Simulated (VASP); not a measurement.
# Zr in VASP: single point with LDA

Aim: the single point of Zr with LDA.

Program: VASP 6.6.1. These are calculated values, not measurements. Logs are shortened: lines on timing, memory, paths and dates and some standing lists are left out, and cuts for length are marked.

### 1 The cell of the first run

The cell holds a slab with vacuum, 3 atoms: a = 3.247 Å, b = 3.247 Å, c = 25.113 Å, α = 90.00°, β = 90.00°, γ = 120.00°.

### 2 Single point, LDA

INCAR

```
SYSTEM = Zr
  PREC = Accurate
  ENCUT = 400
  EDIFF = 1E-6
  ISMEAR = 1
  SIGMA = 0.1
  LREAL = .FALSE.
  LASPH = .TRUE.
  NELM = 120
  ALGO = Normal
  ISIF = 2
  LWAVE = .FALSE.
  LCHARG = .FALSE.
  LDIPOL = .TRUE.
  IDIPOL = 3
  DIPOL = 0.5 0.5 0.375
  GGA = CA
  NBANDS = 25
  GGA_COMPAT = .FALSE.
  NELMDL = -8
```

KPOINTS

```
regular mesh
0
G
  12 12 1
  0 0 0
```

POSCAR

```
Zr
1.0
    3.2472578898      0.0000000000      0.0000000000
   -1.6236289449      2.8122078252      0.0000000000
    0.0000000000      0.0000000000     25.1132430564
Zr
3
Direct
    0.3333333333      0.6666666667      0.2787373970
    0.6666666667      0.3333333333      0.3726582703
    0.3333333333      0.6666666667      0.4722339170
```

Potentials or basis: VASP PAW LDA potentials, release 64 (Zr_sv).

Launch:

```
> cat potpaw_LDA.64/Zr_sv/POTCAR > POTCAR
> mpirun -np 1 vasp_std > vasp.out
```

OUTCAR:

```text
SYSTEM = Zr
   PREC = Accurate
   ENCUT = 400
   EDIFF = 1E-6
   ISMEAR = 1
   LREAL = .FALSE.
   LASPH = .TRUE.
   NELM = 120
   ISIF = 2
   GGA = CA
   NELMDL = -8

 ion  position               nearest neighbor table
   1  0.333  0.667  0.279-   2 3.01   2 3.01   2 3.01
   2  0.667  0.333  0.373-   1 3.01   1 3.01   1 3.01   3 3.13   3 3.13   3 3.13
   3  0.333  0.667  0.472-   2 3.13   2 3.13   2 3.13

  LATTYP: Found a hexagonal cell.
 ALAT       =     3.2472578898
 C/A-ratio  =     7.7336768155

  Lattice vectors:

 A1 = (   3.2472578898,   0.0000000000,   0.0000000000)
 A2 = (  -1.6236289449,   2.8122078252,   0.0000000000)
 A3 = (   0.0000000000,   0.0000000000,  25.1132430564)

Analysis of symmetry for initial positions (statically):
=====================================================================
 Subroutine PRICEL returns:
 Original cell was already a primitive cell.

 Routine SETGRP: Setting up the symmetry group for a
 hexagonal supercell.

 Subroutine GETGRP returns: Found  6 space group operations
 (whereof  6 operations were pure point group operations)
 out of a pool of 24 trial point group operations.

The static configuration has the point symmetry C_3v.

Analysis of symmetry for dynamics (positions and initial velocities):
=====================================================================
 Subroutine PRICEL returns:
 Original cell was already a primitive cell.

 Routine SETGRP: Setting up the symmetry group for a
 hexagonal supercell.

 Subroutine GETGRP returns: Found  6 space group operations
 (whereof  6 operations were pure point group operations)
 out of a pool of 24 trial point group operations.

The dynamic configuration has the point symmetry C_3v.

 Subroutine INISYM returns: Found  6 space group operations
 (whereof  6 operations are pure point group operations),
 and found     1 'primitive' translations

----------------------------------------------------------------------------------------

                                     Primitive cell

  volume of cell :     229.3332

  direct lattice vectors                    reciprocal lattice vectors
     3.247257890  0.000000000  0.000000000     0.307952135  0.177796248  0.000000000
    -1.623628945  2.812207825  0.000000000     0.000000000  0.355592496  0.000000000
     0.000000000  0.000000000 25.113243056     0.000000000  0.000000000  0.039819628

  length of vectors
[... 84 lines left out ...]
   ISIF   =      2    stress and relaxation
   ISYM   =      2    0-nonsym 1-usesym 2-fastsym
   POTIM  = 0.5000    time-step for ionic-motion
   TEBEG  =    0.0;   TEEND  =   0.0 temperature during run
   PSTRESS=    0.0 pullay stress
   NELECT =      36.0000    total number of electrons
   NUPDOWN=      -1.0000    fix difference up-down
   EMIN   =  10.00;   EMAX   =-10.00  energy-range for DOS
   EFERMI =   0.00;   METHOD = LEGACY
   ISMEAR =     1;   SIGMA  =   0.10  broadening in eV -4-tet -1-fermi 0-gaus
   EFERMI_NEDOS =   21; number of points for ismear=-14 and -15
   IALGO  =     38    algorithm
   IMIX   =      4    mixing-type and parameters
     AMIX     =   0.40;   BMIX     =  1.00
     AMIX_MAG =   1.60;   BMIX_MAG =  1.00
  volume/ion in A,a.u.               =      76.44       515.87
  Fermi-wavevector in a.u.,A,eV,Ry     =   0.883121  1.668856 10.611210  0.779902
  Thomas-Fermi vector in A             =   2.003844
   LORBIT       =      0    0 simple, 1 ext, 2 COOP (PROOUT), +10 PAW based schemes
   GGA     = CA    functional components
   LHFCALC =     F    Hartree Fock is set to
   AEXX    =    0.0000 exact exchange contribution
   IVDW    =     0    specifies the selected vdW correction
   LEPSILON=     F    determine dielectric tensor
   LRPA    =     F    only Hartree local field effects (RPA)
 non-spin polarized calculation
 Methfessel and Paxton  Order N= 1 SIGMA  =   0.10
  energy-cutoff  :      400.00
  volume of cell :      229.33
 maximum number of plane-waves:      4199
 NGX is ok and might be reduce to    24

 dipolmoment           0.000000      0.000000      0.007506 electrons x Angstroem

 number of electron      36.0000000 magnetization

 dipolmoment           0.000000      0.000000     -0.004446 electrons x Angstroem

 Free energy of the ion-electron system (eV)
  ---------------------------------------------------
  ext. energy  EPLUGINS =         0.00000000
  ---------------------------------------------------
  free energy    TOTEN  =       -25.74661136 eV

  energy without entropy =      -25.74544825  energy(sigma->0) =      -25.74622365

 E-fermi :  -0.3035     XC(G=0):  -4.2373

 val. band max:       -0.3186004235   @ k =   0.0833   0.0000   0.0000
 cond. band min:      -0.2956502491   @ k =   0.2500   0.0000   0.0000
 fundamental gap:      0.0229501744
 Fermi energy:        -0.3034613442

 k-point     1 :       0.0000    0.0000    0.0000
  band No.  band energies     occupation
      1     -48.9473      2.00000
      2     -48.8978      2.00000
      3     -48.4079      2.00000
      4     -27.4462      2.00000
      5     -27.1806      2.00000
      6     -26.7328      2.00000
[... 521 lines left out ...]
     24       3.0878      0.00000
     25       3.4851      0.00000

------------------------ aborting loop because EDIFF is reached ----------------------------------------

 vacuum level on the upper side and lower side of the slab       (xc-potential included)        -0.051         0.035

  FORCE on cell =-STRESS in cart. coord.  units (eV):
  Direction    XX          YY          ZZ          XY          YZ          ZX
  --------------------------------------------------------------------------------------
  -------------------------------------------------------------------------------------
  Total       -4.4449864     -4.4449864     -0.9830071      0.0000000      0.0000000     -0.0000000
  in kB      -31.0537481    -31.0537481     -6.8675247      0.0000000      0.0000000     -0.0000000
  external PRESSURE =     -22.9916736 kB  Pullay stress =       0.0000000 kB

 VOLUME and BASIS-vectors are now :
 -----------------------------------------------------------------------------
  energy-cutoff  :      400.00
  volume of cell :      229.33
      direct lattice vectors                 reciprocal lattice vectors
     3.247257890  0.000000000  0.000000000     0.307952135  0.177796248  0.000000000
    -1.623628945  2.812207825  0.000000000     0.000000000  0.355592496  0.000000000
     0.000000000  0.000000000 25.113243056     0.000000000  0.000000000  0.039819628

 POSITION                                       TOTAL-FORCE (eV/Angst)
 -----------------------------------------------------------------------------------
     -0.00000      1.87481      7.00000        -0.000000      0.000000     -0.046691
      1.62363      0.93740      9.35866        -0.000000     -0.000000      0.435351
     -0.00000      1.87481     11.85933         0.000000      0.000000     -0.388661
 -----------------------------------------------------------------------------------
    total drift:                                0.000000     -0.000000     -0.000024

  FREE ENERGIE OF THE ION-ELECTRON SYSTEM (eV)
  ---------------------------------------------------
  free  energy   TOTEN  =       -25.7466113588 eV

  energy  without entropy=      -25.7454482456  energy(sigma->0) =      -25.74622365

 vacuum level on the upper side and lower side of the slab         4.044         4.106
```

Run time: 2.7 min. Hardware: 1 thread of Intel Xeon 8481C, shared host; peak memory 0.24 GiB.

Results:

```yaml
Free_energy: -25.7466 eV
Largest_force: 0.435 eV/Å
Band_gap_on_the_k_mesh: zero (bands 18 and 19 overlap by 1.06 eV)
```

Forces on the atoms (eV/Å):
```
Zr   0.000  0.000 -0.047
Zr   0.000  0.000  0.435
Zr   0.000  0.000 -0.389
```

The gap in the log of VASP goes by the Fermi energy; the results here count the filled bands.